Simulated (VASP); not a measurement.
## Li: single point with PBEsol

Li:

```
Li
1.0
     1.71556    1.71556    1.71556
    -1.71556    1.71556    1.71556
    -1.71556   -1.71556    1.71556
Li
1
Direct
  0.00000 0.00000 0.00000
```

```json
{"Program": "VASP 6.6.1", "Task": "single point", "Functional": "PBEsol", "Potentials or basis": "VASP PAW PBE potentials, release 64 (Li_sv)", "Cutoff": "750 eV", "k mesh": "17 × 17 × 17", "Occupations": "fermi-dirac, width 0.1 eV", "Spin": "no spin polarisation"}
```

```json
{
  "Pressure": "-0.1 GPa",
  "Band gap on the k mesh": "zero (an odd number of electrons rules out a gap without spin polarisation)"
}
```

Levels at points of the mesh, in eV from the Fermi level:
| k point | band 1 | band 2 | band 3 | band 4 |
| --- | --- | --- | --- | --- |
| (0.00, 0.00, 0.00) | -45.91 | -3.58 | 14.66 | 14.66 |

Wall time 28 s on 1 thread of Intel Xeon 8481C, with other jobs on the host, peak memory 0.17 GiB.

Caveat: the PAW data sets were made with another functional, which shifts forces and pressure a little.
